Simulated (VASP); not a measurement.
Set up this calculation in VASP 6.6.1, as the native input.

* Task: single point
* Functional: PBE
* Potentials or basis: VASP PAW PBE potentials, release 64 (Te, Pb_d, Se)
* Cutoff: 520 eV
* k mesh: 6 × 6 × 6
* Occupations: gaussian, width 0.1 eV
* Spin: no spin polarisation
* Dipole correction: no
* Further INCAR settings: ALGO = Normal; EDIFF = 1e-06; NBANDS = 39

The structure of Te2Pb3Se lies in POSCAR:

```
Te2Pb3Se
1.0
   -2.2867271000      2.2867271000      9.6710462000
    2.2867271000     -2.2867271000      9.6710462000
    2.2867271000      2.2867271000     -9.6710462000
Te Pb Se
2 3 1
Direct
    0.8317730000      0.8317730000      0.0000000000
    0.1682270000      0.1682270000      0.0000000000
    0.6602690000      0.6602690000      0.0000000000
    0.3397310000      0.3397310000      0.0000000000
    0.0000000000      0.0000000000      0.0000000000
    0.5000000000      0.5000000000      0.0000000000
```

The input as run:

INCAR

```
SYSTEM = Te2Pb3Se
PREC = Accurate
ENCUT = 520
EDIFF = 1E-6
ISMEAR = 0
SIGMA = 0.1
LREAL = .FALSE.
LASPH = .TRUE.
NELM = 100
ALGO = Normal
ISIF = 2
LWAVE = .FALSE.
LCHARG = .FALSE.
GGA = PE
NBANDS = 39
```

KPOINTS

```
Automatic mesh
0
G
  6 6 6
  0 0 0
```

Potentials or basis: VASP PAW PBE potentials, release 64 (Te, Pb_d, Se).

Launch:

```console
$ cat potpaw_PBE.64/Te/POTCAR potpaw_PBE.64/Pb_d/POTCAR potpaw_PBE.64/Se/POTCAR > POTCAR
$ mpirun -np 1 vasp_std > vasp.out
```

It gave:

The pressure is -0.1 GPa, the largest force is 0.011 eV/Å and the band gap on the k mesh is 0.53 eV.

Caveat: spin-orbit coupling is left out, which moves the levels of the heavy elements.

Run time: 15 min on 1 thread of Intel(R) Xeon(R) Platinum 8488C (Sapphire Rapids), on a shared host, peak memory 1 GiB.
